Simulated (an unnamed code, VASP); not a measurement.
**LuCd3O2: VASP beside the unnamed code**

```
Lu Cd O
1.0
     5.88519    0.00000    0.00000
    -2.94260    5.09673    0.00000
     0.00000    0.00000    3.55586
Lu Cd O
1 3 2
Direct
  0.00000 0.00000 0.00000
  0.50000 0.00000 0.50000
  0.00000 0.50000 0.50000
  0.50000 0.50000 0.50000
  0.66667 0.33333 0.00000
  0.33333 0.66667 0.00000
```

Change from the starting cell: species swapped into the GdSi2Rh3 type (P6/mmm, No. 191).

Alike in both runs: functional PBE; k mesh 6 × 6 × 10; occupations gaussian, width 0.1 eV; no spin polarisation.

The unnamed code relaxed the structure, and its values are those at the end. VASP's run is a single point on that final structure, the one shown.

|  | VASP | unnamed code |
| --- | --- | --- |
| version | VASP 6.6.1 | unnamed code |
| potentials or method | VASP PAW PBE potentials, release 64 (Lu, Cd, O) | scalar-relativistic, plane waves, PAW |
| plane-wave cutoff (eV) | 520 | 420 |
| valence electrons in the cell | 73 | 97 |

```tsv
	VASP	unnamed code	unnamed code less VASP
gap on the k mesh at the Fermi level (eV)	none	none	-
pressure (GPa)	0.5	0.0	-0.52
```

A gap of «none» marks a metal or a gap that the smearing closes. VASP's potentials hold 73 valence electrons a cell and the unnamed code's 97, so a difference there can come from the potentials and not from the codes.

Spin-orbit coupling is off throughout.

Run times:

|  | VASP | unnamed code |
| --- | --- | --- |
| wall time | not given | 181 s |
| run on | 1 core | 1 thread |
| processor | Intel Xeon 6975P-C (Granite Rapids) | Arm Neoverse V1 |
| launch command | `mpirun -np 1 vasp_std > vasp.out` | `dft run input.yaml --threads 1 --pin off --max-ram 2048MiB --backend cpu --events-out ev --progress --plain --runs-dir out` |

Each run was timed once on a host shared with other jobs, which can slow it. The unnamed code's time covers its whole relaxation, of 8 steps. The unnamed code was a development build. These times show the scale of the cost.
